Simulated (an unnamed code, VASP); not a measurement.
One calculation of Hg, two programs

```
CELL_PARAMETERS angstrom
3.29551 0.00000 0.00000
0.00000 5.30935 0.00000
-1.64119 0.00000 2.91976
ATOMIC_POSITIONS crystal
Hg 0.65156 0.25000 0.80423
Hg 0.34844 0.75000 0.19577
```

Alike in both runs: task single point; functional PBE; k mesh 12 × 6 × 12; occupations gaussian, width 0.05 eV; no spin polarisation.

```csv
,VASP,unnamed code
version,VASP 6.6.1,unnamed code
potentials or method,"VASP PAW PBE potentials, release 64 (Hg)","scalar-relativistic, plane waves, PAW"
plane-wave cutoff (eV),520,420
valence electrons in the cell,24,40
```

```csv
,VASP,unnamed code,unnamed code less VASP
gap on the k mesh at the Fermi level (eV),none,none,-
pressure (GPa),2.9,2.7,-0.24
"traceless stress, the component that is largest in VASP (GPa)",-0.45,-0.44,+0.007
rms of the force components (eV/Å),0.007,0.005,-0.0016
```

Atom by atom the forces differ by 0.002 eV/Å (rms over components). A gap of «none» marks a metal or a gap that the smearing closes. With one functional, cell and mesh, what is left measures potentials, basis and numerics. VASP's potentials hold 24 valence electrons a cell and the unnamed code's 40, so a difference there can come from the potentials and not from the codes.

Spin-orbit coupling is off throughout.

Run times:

|  | VASP | unnamed code |
| --- | --- | --- |
| wall time | not given | 50 s |
| run on | 1 core | 1 thread |
| processor | Intel Xeon Platinum 8488C (Sapphire Rapids) | Arm Neoverse N1 |
| launch command | `mpirun -np 1 vasp_std > vasp.out` | `dft run input.yaml --threads 1 --pin off --max-ram 2560MiB --backend cpu --events-out ev --progress --plain --runs-dir out` |

Each run was timed once on a shared host, so it is rough. A time includes anything else that the run computed. The unnamed code was a development build. These times show the scale of the cost.
